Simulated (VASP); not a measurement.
# Er5Br (P6/mmm) in VASP: notebook, part 2 of 2

VASP 6.6.1. Earlier steps stand in the parts before.

### 4 Single point, PBE

This run uses another cell than the first one, of 30.69 Å³/atom.

Input file INCAR:

```
PREC = Accurate
ENCUT = 500
EDIFF = 1E-6
ISMEAR = 0
SIGMA = 0.1
LREAL = F
LASPH = T
NELM = 200
ALGO = Normal
ISIF = 2
LWAVE = F
LCHARG = T
GGA = PE
LELF = T
LVHAR = T
NBANDS = 35
GGA_COMPAT = F
LMAXMIX = 6
```

Input file KPOINTS:

```
regular mesh
0
Gamma
  6 6 2
```

Input file POSCAR:

```
Er5Br
1.0
    5.8579926879      0.0000000000      0.0000000000
   -2.9289963440      5.0731704829      0.0000000000
    0.0000000000      0.0000000000      6.1957900561
Er Br
5 1
Direct
    0.3333333333      0.6666666667      0.0000000000
    0.6666666667      0.3333333333      0.0000000000
    0.3333333333      0.6666666667      0.5000000000
    0.6666666667      0.3333333333      0.5000000000
    0.0000000000      0.0000000000      0.5000000000
    0.0000000000      0.0000000000      0.0000000000
```

Potentials or basis: VASP PAW PBE potentials, release 64 (Er_3, Br), 4f in core.

Launch:

```sh
cat potpaw_PBE.64/Er_3/POTCAR potpaw_PBE.64/Br/POTCAR > POTCAR
mpirun -np 1 vasp_std > vasp.out
```

OUTCAR:

```text
PREC = Accurate
   ENCUT = 500
   EDIFF = 1E-6
   ISMEAR = 0
   LREAL = F
   LASPH = T
   NELM = 200
   ISIF = 2
   GGA = PE

 ion  position               nearest neighbor table
   1  0.333  0.667  0.000-   3 3.10   3 3.10   2 3.38   2 3.38   2 3.38
   2  0.667  0.333  0.000-   4 3.10   4 3.10   1 3.38   1 3.38   1 3.38
   3  0.333  0.667  0.500-   1 3.10   1 3.10   4 3.38   4 3.38   5 3.38   5 3.38   5 3.38   4 3.38

   4  0.667  0.333  0.500-   2 3.10   2 3.10   3 3.38   3 3.38   5 3.38   5 3.38   5 3.38   3 3.38

   5  0.000  0.000  0.500-   6 3.10   6 3.10   3 3.38   4 3.38   4 3.38   3 3.38   4 3.38   3 3.38

   6  0.000  0.000  0.000-   5 3.10   5 3.10

  LATTYP: Found a hexagonal cell.
 ALAT       =     5.8579926879
 C/A-ratio  =     1.0576643547

  Lattice vectors:

 A1 = (   5.8579926879,   0.0000000000,   0.0000000000)
 A2 = (  -2.9289963440,   5.0731704829,   0.0000000000)
 A3 = (   0.0000000000,   0.0000000000,   6.1957900561)

Analysis of symmetry for initial positions (statically):
=====================================================================
 Subroutine PRICEL returns:
[... 172 lines left out ...]
 cond. band min:       3.1930168406   @ k =   0.1667   0.1667   0.0000
 fundamental gap:      0.0311842579
 Fermi energy:         3.1790316513

 k-point     1 :       0.0000    0.0000    0.0000
  band No.  band energies     occupation
      1     -22.3211      2.00000
      2     -22.3094      2.00000
      3     -22.3094      2.00000
      4     -22.2283      2.00000
      5     -22.1758      2.00000
      6     -22.0746      2.00000
[... 521 lines left out ...]
     34       5.4443      0.00000
     35       5.4532      0.00000

------------------------ aborting loop because EDIFF is reached ----------------------------------------

  FORCE on cell =-STRESS in cart. coord.  units (eV):
  Direction    XX          YY          ZZ          XY          YZ          ZX
  --------------------------------------------------------------------------------------
  -------------------------------------------------------------------------------------
  Total        0.2947757      0.2947757      0.2003705     -0.0000000      0.0000000     -0.0000000
  in kB        2.5649409      2.5649409      1.7434899     -0.0000000      0.0000000     -0.0000000
  external PRESSURE =       2.2911239 kB  Pullay stress =       0.0000000 kB

 VOLUME and BASIS-vectors are now :
 -----------------------------------------------------------------------------
  energy-cutoff  :      500.00
  volume of cell :      184.13
      direct lattice vectors                 reciprocal lattice vectors
     5.857992688  0.000000000  0.000000000     0.170706939  0.098557697  0.000000000
    -2.928996344  5.073170483  0.000000000     0.000000000  0.197115394  0.000000000
     0.000000000  0.000000000  6.195790056     0.000000000  0.000000000  0.161399917

 POSITION                                       TOTAL-FORCE (eV/Angst)
 -----------------------------------------------------------------------------------
     -0.00000      3.38211      0.00000        -0.000000      0.000000      0.000000
      2.92900      1.69106      0.00000         0.000000      0.000000      0.000000
     -0.00000      3.38211      3.09790        -0.000000     -0.000000     -0.000000
      2.92900      1.69106      3.09790         0.000000      0.000000      0.000000
      0.00000      0.00000      3.09790        -0.000000      0.000000      0.000000
      0.00000      0.00000      0.00000        -0.000000      0.000000      0.000000
 -----------------------------------------------------------------------------------
    total drift:                               -0.000000      0.000000      0.000000

  FREE ENERGIE OF THE ION-ELECTRON SYSTEM (eV)
  ---------------------------------------------------
  free  energy   TOTEN  =       -22.9391701478 eV

  energy  without entropy=      -22.9004807906  energy(sigma->0) =      -22.91982547
```

OSZICAR:

```text
N       E                     dE             d eps       ncg     rms          rms(c)
DAV:   1     0.408819807495E+03    0.40882E+03   -0.20979E+04  1546   0.140E+03
DAV:   2     0.268257682897E+02   -0.38199E+03   -0.37227E+03  1610   0.983E+02
DAV:   3    -0.169816080868E+02   -0.43807E+02   -0.40262E+02  1846   0.275E+02
DAV:   4    -0.228265231605E+02   -0.58449E+01   -0.53618E+01  1609   0.737E+01
DAV:   5    -0.237347871483E+02   -0.90826E+00   -0.87801E+00  1728   0.216E+01    0.346E+01
DAV:   6    -0.229621471288E+02    0.77264E+00   -0.48919E+00  1736   0.134E+01    0.198E+01
DAV:   7    -0.230300042199E+02   -0.67857E-01   -0.20572E+00  1728   0.761E+00    0.760E+00
DAV:   8    -0.229405236584E+02    0.89481E-01   -0.71334E-01  1720   0.477E+00    0.150E+00
DAV:   9    -0.229389742002E+02    0.15495E-02   -0.55370E-02  1688   0.177E+00    0.438E-01
DAV:  10    -0.229391122904E+02   -0.13809E-03   -0.49690E-03  1656   0.674E-01    0.132E-01
DAV:  11    -0.229391543793E+02   -0.42089E-04   -0.63634E-04  1704   0.246E-01    0.528E-02
DAV:  12    -0.229391681997E+02   -0.13820E-04   -0.11833E-04  1672   0.948E-02    0.110E-02
DAV:  13    -0.229391699598E+02   -0.17600E-05   -0.13839E-05  1464   0.399E-02    0.744E-03
DAV:  14    -0.229391701478E+02   -0.18809E-06   -0.16556E-06  1008   0.193E-02
   1 F= -.22939170E+02 E0= -.22919825E+02  d E =-.386894E-01
```

stdout:

```text
POSCAR found type information on POSCAR ErBr
 POSCAR found :  2 types and       6 ions
 scaLAPACK will be used
 LDA part: xc-table for (Slater+PW92), standard interpolation
 POSCAR, INCAR and KPOINTS ok, starting setup
 FFT: planning ... GRIDC
 FFT: planning ... GRID_SOFT
 FFT: planning ... GRID
 WAVECAR not read
 entering main loop
```

Run time: 2.2 min. Hardware: 1 thread of Intel Xeon Platinum 8375C at 2.90GHz (Ice Lake), shared host; peak memory 0.34 GiB.

What came out:

| Quantity | Value |
| --- | --- |
| Free energy | -22.9392 eV |
| Pressure | 0.2 GPa |
| Band gap on the k mesh | zero (bands 26 and 27 overlap by 0.47 eV) |

Stress tensor (GPa, compression positive):
```
0.26 0.00 0.00
0.00 0.26 0.00
0.00 0.00 0.17
```

Caveat: the k points lie up to 0.51 Å⁻¹ apart; spin-orbit coupling is left out, which moves the levels of the heavy elements; the 4f electrons are frozen in the core, so they carry no moment and show no levels; the run has no spin polarisation.

### 5 Relaxation of cell and atoms, PBE

This run uses another cell than the first one, of 26.28 Å³/atom.

Input file INCAR:

```
PREC = Accurate
ENCUT = 500
EDIFF = 1E-7
ISMEAR = 0
SIGMA = 0.1
LREAL = F
LASPH = T
NELM = 200
ALGO = Normal
ISIF = 3
LWAVE = F
LCHARG = F
GGA = PE
IBRION = 2
NSW = 90
EDIFFG = -0.04
GGA_COMPAT = F
NELMIN = 4
LMAXMIX = 6
```

Input file KPOINTS:

```
Automatic mesh
0
Gamma
  6 6 2
```

Input file POSCAR:

```
Er5Br
1.0
    4.3243203600      0.0000000000      0.0000000000
   -2.1621601800      3.7449712900      0.0000000000
    0.0000000000      0.0000000000      9.7373119600
Er Br
5 1
Direct
    0.3333333300      0.6666666700      0.0000000000
    0.6666666700      0.3333333300      0.0000000000
    0.3333333300      0.6666666700      0.5000000000
    0.6666666700      0.3333333300      0.5000000000
    0.0000000000      0.0000000000      0.5000000000
    0.0000000000      0.0000000000      0.0000000000
```

Potentials or basis: VASP PAW PBE potentials, release 64 (Er_3, Br), 4f in core.

Launch:

```sh
cat potpaw_PBE.64/Er_3/POTCAR potpaw_PBE.64/Br/POTCAR > POTCAR
mpirun -np 1 vasp_std > vasp.out
```

OUTCAR:

```text
PREC = Accurate
   ENCUT = 500
   EDIFF = 1E-7
   ISMEAR = 0
   LREAL = F
   LASPH = T
   NELM = 200
   ISIF = 3
   GGA = PE
   IBRION = 2
   NSW = 90
   EDIFFG = -0.04
   NELMIN = 4

 ion  position               nearest neighbor table
   1  0.333  0.667  0.000-   6 2.50   2 2.50   2 2.50   6 2.50   6 2.50   2 2.50
   2  0.667  0.333  0.000-   1 2.50   6 2.50   1 2.50   6 2.50   6 2.50   1 2.50
   3  0.333  0.667  0.500-   5 2.50   4 2.50   4 2.50   5 2.50   5 2.50   4 2.50
   4  0.667  0.333  0.500-   3 2.50   5 2.50   3 2.50   5 2.50   5 2.50   3 2.50
   5  0.000  0.000  0.500-   3 2.50   4 2.50   4 2.50   3 2.50   4 2.50   3 2.50
   6  0.000  0.000  0.000-   1 2.50   2 2.50   2 2.50   1 2.50   2 2.50   1 2.50

  LATTYP: Found a hexagonal cell.
 ALAT       =     4.3243203600
 C/A-ratio  =     2.2517554550

  Lattice vectors:

 A1 = (   4.3243203600,   0.0000000000,   0.0000000000)
 A2 = (  -2.1621601800,   3.7449712900,   0.0000000000)
 A3 = (   0.0000000000,   0.0000000000,   9.7373119600)

Analysis of symmetry for initial positions (statically):
=====================================================================
 Subroutine PRICEL returns:
 Original cell was already a primitive cell.

 Routine SETGRP: Setting up the symmetry group for a
 hexagonal supercell.

 Subroutine GETGRP returns: Found 24 space group operations
 (whereof 24 operations were pure point group operations)
 out of a pool of 24 trial point group operations.

The static configuration has the point symmetry D_6h.

[... 141 lines left out ...]
 non-spin polarized calculation
 Gauss-broadening in eV      SIGMA  =   0.10
  energy-cutoff  :      500.00
  volume of cell :      157.69
 maximum number of plane-waves:      4025
 NGX is ok and might be reduce to    32
   NGX = 15   NGY = 15   NGZ = 35

--------------------------------------- Ionic step        1  -------------------------------------------

 number of electron      52.0000003 magnetization

 Free energy of the ion-electron system (eV)
  ---------------------------------------------------
  ext. energy  EPLUGINS =         0.00000000
  ---------------------------------------------------
  free energy    TOTEN  =        -4.44027537 eV

  energy without entropy =       -4.39189209  energy(sigma->0) =       -4.41608373

 E-fermi :   3.1450     XC(G=0):  -9.5713

 val. band max:        3.1288926914   @ k =   0.5000  -0.0000   0.5000
 cond. band min:       3.1562565661   @ k =   0.5000  -0.0000   0.0000
 fundamental gap:      0.0273638747
 Fermi energy:         3.1449569549
[... 1073 lines left out ...]
     30       6.0836      0.00000
     31       6.0836      0.00000

[... ionic steps 4 to 11 ...]

--------------------------------------- Ionic step       12  -------------------------------------------

 number of electron      52.0000007 magnetization

------------------------ aborting loop because EDIFF is reached ----------------------------------------
[... 75 lines left out ...]
--------------------------------------- Ionic step       14  -------------------------------------------

 number of electron      52.0000007 magnetization

 Free energy of the ion-electron system (eV)
  ---------------------------------------------------
  ext. energy  EPLUGINS =         0.00000000
  ---------------------------------------------------
  free energy    TOTEN  =       -22.92773215 eV

  energy without entropy =      -22.88848207  energy(sigma->0) =      -22.90810711

 E-fermi :   3.1251     XC(G=0):  -9.5925

 val. band max:        3.1029225657   @ k =   0.1667  -0.0000   0.0000
 cond. band min:       3.1387761922   @ k =   0.1667   0.1667   0.0000
 fundamental gap:      0.0358536265
 Fermi energy:         3.1250589046
[... 507 lines left out ...]
  FREE ENERGIE OF THE ION-ELECTRON SYSTEM (eV)
  ---------------------------------------------------
  free  energy   TOTEN  =       -22.9277321516 eV

  energy  without entropy=      -22.8884820748  energy(sigma->0) =      -22.90810711

 reached required accuracy - stopping structural energy minimisation
```

CONTCAR:

```text
Er5Br
   1.00000000000000
     5.8788858753519673   -0.0000000000000000   -0.0000000000000000
    -2.9394429376759836    5.0912645225127768    0.0000000000000000
    -0.0000000000000000    0.0000000000000000    6.2132142144113276
  Er              Br
     5     1
Direct
     0.3333333300000021    0.6666666699999979    0.0000000000000000
     0.6666666699999979    0.3333333300000021    1.0000000000000000
     0.3333333300000021    0.6666666699999979    0.5000000000000000
     0.6666666699999979    0.3333333300000021    0.5000000000000000
     1.0000000000000000    1.0000000000000000    0.5000000000000000
     1.0000000000000000    1.0000000000000000    0.0000000000000000

  0.00000000E+00  0.00000000E+00  0.00000000E+00
  0.00000000E+00  0.00000000E+00  0.00000000E+00
  0.00000000E+00  0.00000000E+00  0.00000000E+00
  0.00000000E+00  0.00000000E+00  0.00000000E+00
  0.00000000E+00  0.00000000E+00  0.00000000E+00
  0.00000000E+00  0.00000000E+00  0.00000000E+00
```

Wall time 22 min (1 thread of Intel Xeon Platinum 8375C at 2.90GHz (Ice Lake), shared host); peak memory 0.31 GiB.

What came out:

```
Free energy                           : -22.9277 eV
Relaxed volume                        : 30.99 Å³/atom
Relaxed cell                          : a = 5.879 Å, b = 5.879 Å, c = 6.213 Å, α = 90.00°, β = 90.00°, γ = 120.00°
Space group after relaxing (to 0.1 Å) : P6/mmm (No. 191)
Pressure after relaxing               : -0.1 GPa
Band gap on the k mesh                : zero (bands 26 and 27 overlap by 0.46 eV)
```

Final structure:
```
Er Br
1.0
     5.87889    0.00000    0.00000
    -2.93944    5.09126    0.00000
     0.00000    0.00000    6.21321
Er Br
5 1
Direct
  0.33333 0.66667 0.00000
  0.66667 0.33333 0.00000
  0.33333 0.66667 0.50000
  0.66667 0.33333 0.50000
  0.00000 0.00000 0.50000
  0.00000 0.00000 0.00000
```

Levels at points of the mesh, in eV from the Fermi level:
```tsv
k point	band 23	band 24	band 25	band 26	band 27	band 28	band 29	band 30
(0.00, 0.00, 0.00)	-0.70	-0.61	-0.20	0.02	0.02	0.06	0.06	0.87
(0.50, 0.00, 0.00)	-1.50	-0.64	-0.47	-0.11	0.14	0.16	0.18	0.55
(0.00, 0.00, 0.50)	-0.33	0.02	0.02	0.30	0.30	0.95	1.02	1.35
(0.50, 0.00, 0.50)	-1.15	-0.63	-0.42	-0.25	0.19	0.60	0.89	1.16
```

Caveat: the volume moved by over 15 % at a fixed basis, so the end points are rough; spin-orbit coupling is left out, which moves the levels of the heavy elements; the 4f electrons are frozen in the core, so they carry no moment and show no levels; the run has no spin polarisation.

### 6 The runs side by side

| task | cell | k mesh | gap on the mesh (eV) | pressure (GPa) |
| --- | --- | --- | --- | --- |
| single point | a = 5.852, b = 5.852, c = 6.236 Å, angles 90.0, 90.0, 120.0°, 6 atoms | 3 × 3 × 4 | none | 0.2 |
| single point | a = 4.324, b = 4.324, c = 9.737 Å, angles 90.0, 90.0, 120.0°, 6 atoms | 6 × 6 × 2 | none | 40.4 |
| single point | a = 5.858, b = 5.858, c = 6.196 Å, angles 90.0, 90.0, 120.0°, 6 atoms | 6 × 6 × 2 | none | 0.2 |
| relaxation of cell and atoms | relaxed from a = 4.324, b = 4.324, c = 9.737 Å, angles 90.0, 90.0, 120.0°, 6 atoms | 6 × 6 × 2 | none | -0.1 |

Alike in all rows: level PBE; potentials or basis VASP PAW PBE potentials, release 64 (Er_3, Br), 4f in core; no spin polarisation; cutoff (eV) 500; smearing gaussian 0.1 eV.

Caveats: some runs use coarse meshes; spin-orbit coupling is left out, which moves the levels of the heavy elements; the 4f electrons are frozen in the core, so they carry no moment and show no levels; the run has no spin polarisation; the stress differs along the axes, from -7 to 64 GPa (at least some runs); the volume moved by over 15 % at a fixed basis, so the end points are rough (at least some runs).

Absolute energies hang on the potentials; compare differences alone.

The gap in the log of VASP goes by the Fermi energy; the results here count the filled bands.